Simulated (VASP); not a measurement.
A run of VASP 6.6.1 is set up as follows.

File INCAR:

```
SYSTEM = HF
PREC     = Accurate       ! precision mode
ENCUT    = 1010           ! plane-wave cutoff, eV
EDIFF    = 1E-6           ! SCF threshold, eV
ISMEAR   = -1             ! smearing method
SIGMA    = 0.05           ! smearing width, eV
LREAL    = .FALSE.        ! projectors in reciprocal space
LASPH    = .TRUE.         ! aspherical terms in the spheres
NELM     = 120            ! most SCF steps
ALGO     = Normal         ! electronic algorithm
ISIF     = 2              ! what is computed and relaxed
LWAVE    = .FALSE.        ! write WAVECAR
LCHARG   = .FALSE.        ! write CHGCAR
GGA      = PE             ! functional
IVDW     = 12             ! dispersion correction
NBANDS   = 36             ! bands
GGA_COMPAT= .FALSE.
```

Contents of KPOINTS:

```
Automatic mesh
0
G
  1 1 1
  0 0 0
```

POSCAR

```
HF
1.0
    6.0767910000      0.0000000000      0.0000000000
    0.0000000000      6.0767910000      0.0000000000
    0.0000000000      0.0000000000      6.0767910000
F H
6 6
Direct
    0.8974473534      0.2409659967      0.7347134367
    1.0156018201      0.9993761510      0.0067305260
    0.8246951393      0.8342396505      0.4090974990
    0.2758857430      0.3502341943      0.5960218148
    0.3442112786      0.7830942351      1.0964833248
    0.5663186376      0.1420486569      0.2829124780
    1.0334895507      0.2668349134      0.6574358078
    0.9583018406      1.1080354746     -0.1035414909
    0.7657660104      0.9510940890      0.3354731140
    0.3775676998      0.3577216988      0.4771268257
    0.2039892437      0.8327915178      1.0381466139
    0.4985690638      0.0129180023      0.2312733810
```

Potentials or basis: VASP PAW PBE potentials, release 64 (F_h, H_h).

Run with:

```console
$ cat potpaw_PBE.64/F_h/POTCAR potpaw_PBE.64/H_h/POTCAR > POTCAR
$ mpirun -np 1 vasp_gam > vasp.out
```

Task: Predict the dispersion energy per atom.

Result: -0.016 eV.

Task: What does it give for the largest force?

Result: 1.995 eV/Å.

Forces on the atoms (eV/Å):
```
F   -0.082  0.444 -0.569
F   -0.282  0.075  0.184
F    0.802 -1.574  0.928
F    0.341  0.164 -0.257
F    0.034  0.066  0.033
F    0.190  0.541  0.126
H   -0.015  0.220 -0.136
H    0.267 -0.682  0.376
H   -0.355  1.371 -0.621
H   -0.355 -0.277  0.218
H    0.377  0.260  0.257
H   -0.922 -0.609 -0.540
```

Caveat: the k points lie up to 1.03 Å⁻¹ apart, too coarse for converged energies, forces and pressures.

The PBE+D3(BJ) single point behind this (12 atoms in its input) needed 54 s on one MPI rank of Intel Xeon Platinum 8175M (Skylake/Cascade Lake). The host was shared with other jobs.
